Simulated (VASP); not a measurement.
The system is Ge.

```
Ge
1.0
     1.48805   -2.59469    0.00000
     1.48805    2.59469    0.00000
     0.00000    0.00000    4.72760
Ge
2
Direct
  0.66655 0.33345 0.25000
  0.33345 0.66655 0.75000
```

This isn't the form of Ge at room conditions, which is diamond.

Base run:

| Property | Result |
| --- | --- |
| Program | VASP 6.6.1 |
| Functional | LDA |
| Potentials or basis | VASP PAW LDA potentials, release 64 (Ge_d) |
| Cutoff | 500 eV |
| k mesh | 7 × 7 × 4 |
| Occupations | fermi-dirac, width 0.1 eV |
| Spin | no spin polarisation |

Its results: band gap on the k mesh zero (bands 14 and 15 overlap by 8.29 eV); pressure -0.3 GPa; largest force 0.011 eV/Å.

The run is repeated on the same cell with these changes: k mesh from 7 × 7 × 4 to 9 × 9 × 5. What comes out?

Band gap on the k mesh zero (bands 14 and 15 overlap by 9.66 eV); pressure -1.9 GPa; largest force 0.005 eV/Å.

Timing: of two timed runs behind this (LDA single point; inputs of 2 atoms), the shorter took 16 s of wall time and the longer 25 s, on one MPI rank of Intel Xeon 8481C. Launch command: `mpirun -np 1 vasp_std > vasp.out`. The hosts were shared with other jobs.
